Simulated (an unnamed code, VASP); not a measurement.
**CdS in VASP and in the unnamed code**

Contents of POSCAR:

```
CdS
1.0
    0.0000000000      2.9392148426      2.9245187684
    2.9392148426      0.0000000000      2.9245187684
    2.9392148426      2.9392148426      0.0000000000
Cd S
1 1
Direct
    0.0000000000      0.0000000000      0.0000000000
    0.2500000000      0.2500000000      0.2500000000
```

File INCAR.step1:

```
SYSTEM = CdS
PREC = Accurate
ENCUT = 520
EDIFF = 1E-5
ISMEAR = 0
SIGMA = 0.01
LREAL = .FALSE.
LASPH = .TRUE.
NELM = 80
ALGO = Normal
ISIF = 2
LWAVE = .TRUE.
GGA = PE
NBANDS = 16
KPAR = 4
```

File INCAR.step2:

```
SYSTEM = CdS
PREC = Accurate
ENCUT = 520
EDIFF = 1E-6
ISMEAR = 0
SIGMA = 0.01
LREAL = .FALSE.
LASPH = .TRUE.
NELM = 80
ALGO = Normal
ISIF = 2
LWAVE = .FALSE.
LCHARG = .TRUE.
GGA = PE
LHFCALC = .TRUE.
HFSCREEN = 0.2079
PRECFOCK = Normal
LVHAR = .TRUE.
ISTART = 1
NBANDS = 16
KPAR = 4
```

KPOINTS

```
regular mesh
0
G
  6 6 6
  0 0 0
```

Input for the unnamed code:

```yaml
crystal:
  lattice:
    - [0.0, 2.9392148426, 2.9245187684]
    - [2.9392148426, 0.0, 2.9245187684]
    - [2.9392148426, 2.9392148426, 0.0]
  atoms:
    - { symbol: Cd, position: [0.0, 0.0, 0.0] }
    - { symbol: S, position: [0.25, 0.25, 0.25] }
kpoints:
  mp_grid: { grid: [6, 6, 6] }
  band_path:
    path:
      - [0.0, 0.0, 0.0]
      - [-0.5, -0.5, 0.0]
      - [-0.375, -0.375, 0.25]
      - [-0.375, 0.0, 0.375]
      - [0.0, 0.0, 0.5]
      - [-0.5, -0.25, 0.25]
    npoints: 1
hamiltonian:
  xc: hse06
scf:
  occupations: { method: fixed }
  n_extra_bands: 4
output:
  forces: true
  stress: true
  eigenvalues: true
```

Change from the starting cell: uniaxial_z strain -0.5%.

Alike in both runs: task single point; functional HSE06; k mesh 6 × 6 × 6; no spin polarisation.

```csv
,VASP,unnamed code
version,VASP 6.6.1,unnamed code
potentials or method,"VASP PAW PBE potentials, release 64 (Cd, S)","plane waves, PAW"
plane-wave cutoff (eV),520,420
occupations,"gaussian, width 0.01 eV",fixed
valence electrons in the cell,18,26
```

```csv
,VASP,unnamed code,unnamed code less VASP
gap on the k mesh at the Fermi level (eV),2.11,2.11,-0.004
pressure (GPa),0.8,0.5,-0.28
"traceless stress, the component that is largest in VASP (GPa)",0.07,0.07,+0.001
```

VASP's potentials hold 18 valence electrons a cell and the unnamed code's 26, so a difference there can come from the potentials and not from the codes. The unnamed code's warnings: stress exchange threshold loose, stress scf threshold loose.
